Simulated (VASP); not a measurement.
# CF4 in VASP: a series of runs, part 2 of 2

VASP 6.6.1.

## 3. Single point, PBE

INCAR

```
SYSTEM = CF4
PREC = Accurate
ENCUT = 520
EDIFF = 1E-6
ISMEAR = -1
SIGMA = 0.02
LREAL = .FALSE.
LASPH = .TRUE.
NELM = 120
ALGO = Normal
ISIF = 2
LWAVE = .FALSE.
LCHARG = .TRUE.
GGA = PE
LELF = .TRUE.
LVHAR = .TRUE.
NBANDS = 117
GGA_COMPAT = .FALSE.
```

KPOINTS

```
regular mesh
0
G
  1 1 1
  0 0 0
```

POSCAR

```
CF4
1.0
    8.4371370000      0.0000000000      0.0000000000
    0.0000000000      8.4371370000      0.0000000000
    0.0000000000      0.0000000000      8.4371370000
C F
6 24
Direct
    0.8610977871      0.3797615234      0.6043993359
    0.9813044401      0.1055215768      0.1372384969
    0.3568983175      0.4074486405      0.5290775769
    0.2966053532      0.7096008990      0.0844006681
    0.7452883603      0.8773947845      0.6449107085
    0.5161822073      0.2573503310      0.0062817517
    0.9299125995      0.4548936446      0.7259808629
    0.9717988460      0.2796683282      0.5545364500
    0.7357590614      0.2922910935      0.6452188699
    0.8195197020      0.4769508899      0.4871320686
    0.9272813752      0.2425704359      0.1908585815
    1.0247670507      0.1220437691     -0.0182289324
    1.0883431192      0.0256722156      0.2242940941
    0.8425843980      0.0224839303      0.1436506246
    0.4492637728      0.5333918366      0.5598463081
    0.3017729829      0.3530462999      0.6632581645
    0.2242348323      0.4544669596      0.4468577433
    0.4393433460      0.2992247252      0.4456962119
    0.2399866211      0.6160027981     -0.0391720556
    0.4225604017      0.6385104331      0.1487708449
    0.3338099168      0.8491031970      0.0256959203
    0.1873265777      0.7238592902      0.1965595675
    0.8144587435      0.9667497399      0.7565006945
    0.6840946165      0.7366953980      0.6956388168
    0.6180058472      0.9625658562      0.5801968132
    0.8554323582      0.8392894414      0.5339488976
    0.6035104088      0.2621860946      0.1440654573
    0.3624333705      0.2797631471      0.0441500476
    0.5578906684      0.3838742929     -0.0806908789
    0.5332733130      0.1187606649     -0.0586810431
```

Potentials or basis: VASP PAW PBE potentials, release 64 (C, F).

Started as:

```
$ cat potpaw_PBE.64/C/POTCAR potpaw_PBE.64/F/POTCAR > POTCAR
$ mpirun -np 1 vasp_gam > vasp.out
```

OUTCAR:

```text
SYSTEM = CF4
   PREC = Accurate
   ENCUT = 520
   EDIFF = 1E-6
   ISMEAR = -1
   LREAL = .FALSE.
   LASPH = .TRUE.
   NELM = 120
   ISIF = 2
   GGA = PE

 ion  position               nearest neighbor table
   1  0.861  0.380  0.604-   8 1.33  10 1.33   9 1.33   7 1.34
   2  0.981  0.106  0.137-  11 1.32  13 1.34  14 1.37  12 1.37
   3  0.357  0.407  0.529-  16 1.31  15 1.34  18 1.35  17 1.38
   4  0.297  0.710  0.084-  21 1.31  22 1.33  20 1.34  19 1.39
   5  0.745  0.877  0.645-  23 1.34  26 1.36  24 1.36  25 1.40
   6  0.516  0.257  0.006-  30 1.30  29 1.34  28 1.35  27 1.38
   7  0.930  0.455  0.726-   1 1.34
   8  0.972  0.280  0.555-   1 1.33
   9  0.736  0.292  0.645-   1 1.33
  10  0.820  0.477  0.487-   1 1.33
  11  0.927  0.243  0.191-   2 1.32
  12  0.025  0.122  0.982-   2 1.37
[... 16 lines left out ...]
  29  0.558  0.384  0.919-   6 1.34
  30  0.533  0.119  0.941-   6 1.30

  LATTYP: Found a simple cubic cell.
 ALAT       =     8.4371370000

  Lattice vectors:

 A1 = (   8.4371370000,   0.0000000000,   0.0000000000)
 A2 = (   0.0000000000,   8.4371370000,   0.0000000000)
 A3 = (   0.0000000000,   0.0000000000,   8.4371370000)

Analysis of symmetry for initial positions (statically):
=====================================================================
 Subroutine PRICEL returns:
 Original cell was already a primitive cell.

 Routine SETGRP: Setting up the symmetry group for a
 simple cubic supercell.

 Subroutine GETGRP returns: Found  1 space group operations
 (whereof  1 operations were pure point group operations)
 out of a pool of 48 trial point group operations.

The static configuration has the point symmetry C_1 .

Analysis of symmetry for dynamics (positions and initial velocities):
=====================================================================
 Subroutine PRICEL returns:
 Original cell was already a primitive cell.

 Routine SETGRP: Setting up the symmetry group for a
 simple cubic supercell.

 Subroutine GETGRP returns: Found  1 space group operations
 (whereof  1 operations were pure point group operations)
 out of a pool of 48 trial point group operations.

The dynamic configuration has the point symmetry C_1 .

 Subroutine INISYM returns: Found  1 space group operations
 (whereof  1 operations are pure point group operations),
 and found     1 'primitive' translations

----------------------------------------------------------------------------------------

                                     Primitive cell

  volume of cell :     600.6000

  direct lattice vectors                    reciprocal lattice vectors
     8.437137000  0.000000000  0.000000000     0.118523618  0.000000000  0.000000000
     0.000000000  8.437137000  0.000000000     0.000000000  0.118523618  0.000000000
     0.000000000  0.000000000  8.437137000     0.000000000  0.000000000  0.118523618

  length of vectors
     8.437137000  8.437137000  8.437137000     0.118523618  0.118523618  0.118523618

  position of ions in fractional coordinates (direct lattice)
     0.861097787  0.379761523  0.604399336
     0.981304440  0.105521577  0.137238497
     0.356898317  0.407448641  0.529077577
     0.296605353  0.709600899  0.084400668
     0.745288360  0.877394784  0.644910708
     0.516182207  0.257350331  0.006281752
[... 22 lines left out ...]
     0.557890668  0.383874293  0.919309121
     0.533273313  0.118760665  0.941318957

  ion indices of the primitive-cell ions
   primitive index   ion index
                 1           1
                 2           2
                 3           3
                 4           4
                 5           5
                 6           6
[... 22 lines left out ...]
                29          29
                30          30

----------------------------------------------------------------------------------------

 KPOINTS: regular mesh

Automatic generation of k-mesh.
 Grid dimensions read from file:
 generate k-points for:    1    1    1

 Generating k-lattice:

  Cartesian coordinates                     Fractional coordinates (reciprocal lattice)
     0.118523618  0.000000000  0.000000000     1.000000000  0.000000000  0.000000000
     0.000000000  0.118523618  0.000000000     0.000000000  1.000000000  0.000000000
     0.000000000  0.000000000  0.118523618     0.000000000  0.000000000  1.000000000

  Length of vectors
     0.118523618  0.118523618  0.118523618

  Shift w.r.t. Gamma in fractional coordinates (k-lattice)
     0.000000000  0.000000000  0.000000000

 Subroutine IBZKPT returns following result:
 ===========================================

 Found      1 irreducible k-points:

 Following reciprocal coordinates:
            Coordinates               Weight
  0.000000  0.000000  0.000000      1.000000
   k-points           NKPTS =      1   k-points in BZ     NKDIM =      1   number of bands    NBANDS=    117
   number of dos      NEDOS =    301   number of ions     NIONS =     30
   total plane-waves  NPLWV = 262144
   dimension x,y,z NGX =    64 NGY =   64 NGZ =   64
   dimension x,y,z NGXF=   128 NGYF=  128 NGZF=  128
   ions per type =               6  24
   NGX,Y,Z   is equivalent  to a cutoff of  12.61, 12.61, 12.61 a.u.
   NGXF,Y,Z  is equivalent  to a cutoff of  25.22, 25.22, 25.22 a.u.
 SYSTEM =  CF4
   PREC   = accura    normal or accurate (medium, high low for compatibility)
   ISTART =      0    job   : 0-new  1-cont  2-samecut
   ICHARG =      2    charge: 1-file 2-atom 10-const
   ISPIN  =      1    spin polarized calculation?
   LNONCOLLINEAR =      F non collinear calculations
   LSORBIT =      F    spin-orbit coupling
   LASPH  =      T    aspherical Exc in radial PAW
   ENCUT  =  520.0 eV  38.22 Ry    6.18 a.u.  15.69 15.69 15.69*2*pi/ulx,y,z
   NELM   =    120;   NELMIN=  2; NELMDL= -5     # of ELM steps
   EDIFF  = 0.1E-05   stopping-criterion for ELM
   LREAL  =      F    real-space projection
   EDIFFG = 0.1E-04   stopping-criterion for IOM
   NSW    =      0    number of steps for IOM
   IBRION =     -1    ionic relax: 0-MD 1-quasi-New 2-CG
   NFREE  =      0    steps in history (QN), initial steepest desc. (CG)
   ISIF   =      2    stress and relaxation
   ISYM   =      2    0-nonsym 1-usesym 2-fastsym
   POTIM  = 0.5000    time-step for ionic-motion
   TEBEG  =    0.0;   TEEND  =   0.0 temperature during run
   PSTRESS=    0.0 pullay stress
   NELECT =     192.0000    total number of electrons
   NUPDOWN=      -1.0000    fix difference up-down
   EMIN   =  10.00;   EMAX   =-10.00  energy-range for DOS
   EFERMI =   0.00;   METHOD = LEGACY
   ISMEAR =    -1;   SIGMA  =   0.02  broadening in eV -4-tet -1-fermi 0-gaus
   EFERMI_NEDOS =   21; number of points for ismear=-14 and -15
   IALGO  =     38    algorithm
   IMIX   =      4    mixing-type and parameters
     AMIX     =   0.40;   BMIX     =  1.00
     AMIX_MAG =   1.60;   BMIX_MAG =  1.00
  volume/ion in A,a.u.               =      20.02       135.10
  Fermi-wavevector in a.u.,A,eV,Ry     =   1.119387  2.115334 17.048461  1.253027
  Thomas-Fermi vector in A             =   2.256025
   LORBIT       =      0    0 simple, 1 ext, 2 COOP (PROOUT), +10 PAW based schemes
   GGA     = PE    functional components
   LHFCALC =     F    Hartree Fock is set to
   AEXX    =    0.0000 exact exchange contribution
   IVDW    =     0    specifies the selected vdW correction
   LEPSILON=     F    determine dielectric tensor
   LRPA    =     F    only Hartree local field effects (RPA)
 non-spin polarized calculation
  energy-cutoff  :      520.00
  volume of cell :      600.60
 maximum number of plane-waves:      8140
 NGX is ok and might be reduce to    64
   NGX = 31   NGY = 31   NGZ = 31

 number of electron     192.0000017 magnetization

 Free energy of the ion-electron system (eV)
  ---------------------------------------------------
  ext. energy  EPLUGINS =         0.00000000
  ---------------------------------------------------
  free energy    TOTEN  =      -152.65308833 eV

  energy without entropy =     -152.65308833  energy(sigma->0) =     -152.65308833

 E-fermi :  -5.7860     XC(G=0):  -6.2120

 val. band max:       -6.3274157344   @ k =   0.0000   0.0000   0.0000
 cond. band min:       1.9504109520   @ k =   0.0000   0.0000   0.0000
 fundamental gap:      8.2778266864
 Fermi energy:        -5.7859690749

 k-point     1 :       0.0000    0.0000    0.0000
  band No.  band energies     occupation
      1     -31.2606      2.00000
      2     -31.2365      2.00000
      3     -31.2147      2.00000
      4     -31.1412      2.00000
      5     -31.0264      2.00000
      6     -30.7958      2.00000
[... 100 lines left out ...]
    107       5.1237      0.00000
    108       5.2711      0.00000
 [bands above 108 left out]

------------------------ aborting loop because EDIFF is reached ----------------------------------------

  FORCE on cell =-STRESS in cart. coord.  units (eV):
  Direction    XX          YY          ZZ          XY          YZ          ZX
  --------------------------------------------------------------------------------------
  -------------------------------------------------------------------------------------
  Total       -1.0371626      3.7521175      0.7192049      1.9473800      0.5364334     -3.8727655
  in kB       -2.7667642     10.0092539      1.9185713      5.1948855      1.4310048    -10.3310981
  external PRESSURE =       3.0536870 kB  Pullay stress =       0.0000000 kB

 VOLUME and BASIS-vectors are now :
 -----------------------------------------------------------------------------
  energy-cutoff  :      520.00
  volume of cell :      600.60
      direct lattice vectors                 reciprocal lattice vectors
     8.437137000  0.000000000  0.000000000     0.118523618  0.000000000  0.000000000
     0.000000000  8.437137000  0.000000000     0.000000000  0.118523618  0.000000000
     0.000000000  0.000000000  8.437137000     0.000000000  0.000000000  0.118523618

 POSITION                                       TOTAL-FORCE (eV/Angst)
 -----------------------------------------------------------------------------------
      7.26520      3.20410      5.09940         0.701829     -0.668155     -0.238533
      8.27940      0.89030      1.15790        -2.430184     -0.983973     -0.881787
      3.01120      3.43770      4.46390        -0.744356      0.926343     -0.954677
      2.50250      5.98700      0.71210        -0.456470     -1.510162     -0.767453
      6.28810      7.40270      5.44120        -0.966918     -0.205724     -1.183263
      4.35510      2.17130      0.05300        -0.359566      1.745919      2.293056
[... 22 lines left out ...]
      4.70700      3.23880      7.75634         0.493119     -0.503580     -0.621414
      4.49930      1.00200      7.94204         0.439584     -0.830233     -1.149283
 -----------------------------------------------------------------------------------
    total drift:                                0.006955      0.002701     -0.000413

  FREE ENERGIE OF THE ION-ELECTRON SYSTEM (eV)
  ---------------------------------------------------
  free  energy   TOTEN  =      -152.6530883350 eV

  energy  without entropy=     -152.6530883350  energy(sigma->0) =     -152.65308833
```

It took 3.2 min on 1 thread of Intel Xeon 8481C, shared host; peak memory 0.55 GiB.

Results:

| Item | Value |
| --- | --- |
| Free energy | -152.6531 eV |
| Pressure | 0.3 GPa |
| Largest force | 2.904 eV/Å |

Forces in eV/Å, atoms in the order of the input:
```
C    0.702 -0.668 -0.239
C   -2.430 -0.984 -0.882
C   -0.744  0.926 -0.955
C   -0.456 -1.510 -0.767
C   -0.967 -0.206 -1.183
C   -0.360  1.746  2.293
F   -0.828  0.778  0.515
F    0.735 -0.993 -0.949
F   -0.581  0.245  0.653
F   -0.039  0.554  0.002
F    1.866  1.727  0.818
F    0.447 -0.226  1.106
F    0.032  1.222 -0.416
F    0.194 -1.642 -0.568
F    0.139  0.108 -0.329
F    0.052 -1.167  1.405
F    0.926  0.021 -0.442
F   -0.354  0.163  0.272
F    0.265  0.596  0.948
F    0.515 -0.088 -0.085
F    0.352  0.890 -0.299
F   -0.650  0.005  0.181
F   -0.426 -0.641  0.013
F    0.363  0.975  0.558
F    1.533 -0.755  0.464
F   -0.510  0.611  0.153
F   -0.345 -0.075 -0.628
F   -0.363 -0.278  0.129
F    0.493 -0.504 -0.621
F    0.440 -0.830 -1.149
```

Levels at points of the mesh, in eV from the Fermi level:
```
           k point  band 94  band 95  band 96  band 97  band 98  band 99
(0.00, 0.00, 0.00)    -0.82    -0.78    -0.54     7.74     9.61     9.72
```

Caveat: the k points lie up to 0.74 Å⁻¹ apart.
